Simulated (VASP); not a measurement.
Here is a VASP 6.6.1 calculation.

Contents of INCAR:

```
SYSTEM = Cr5Ru
  PREC = Accurate
  ENCUT = 520
  EDIFF = 1E-6
  ISMEAR = -1
  SIGMA = 0.1
  LREAL = .FALSE.
  LASPH = .TRUE.
  NELM = 60
  ALGO = Normal
  ISIF = 2
  LWAVE = .FALSE.
  LCHARG = .FALSE.
  GGA = PE
  NBANDS = 46
```

The input KPOINTS:

```
Automatic mesh
0
G
  5 5 5
  0 0 0
```

The input POSCAR:

```
Cr5Ru
1.0
    0.0000000000      3.3225077425      3.3225077425
    3.3225077425      0.0000000000      3.3225077425
    3.3225077425      3.3225077425      0.0000000000
Cr Ru
5 1
Direct
    0.6238405009      0.6238405009      0.6238405009
    0.1284784973      0.6238405009      0.6238405009
    0.6238405009      0.6238405009      0.1284784973
    0.6238405009      0.1284784973      0.6238405009
    0.2500000000      0.2500000000      0.2500000000
    0.0000000000      0.0000000000      0.0000000000
```

Potentials or basis: VASP PAW PBE potentials, release 64 (Cr_pv, Ru_pv).

The run is started by

```sh
$ cat potpaw_PBE.64/Cr_pv/POTCAR potpaw_PBE.64/Ru_pv/POTCAR > POTCAR
$ mpirun -np 1 vasp_std > vasp.out
```

(1) Estimate the band gap on the k mesh.

(2) What does it give for the largest force?

(3) Predict the pressure.

## Answers

(1) zero (bands 37 and 38 overlap by 0.14 eV).

(2) 0.019 eV/Å.

(3) -0.2 GPa.

Caveat: the run has no spin polarisation.

The PBE single point behind this (6 atoms in its input) took 51 s on one MPI rank of Intel Xeon Platinum 8259CL (Skylake/Cascade Lake). The host was shared with other jobs.
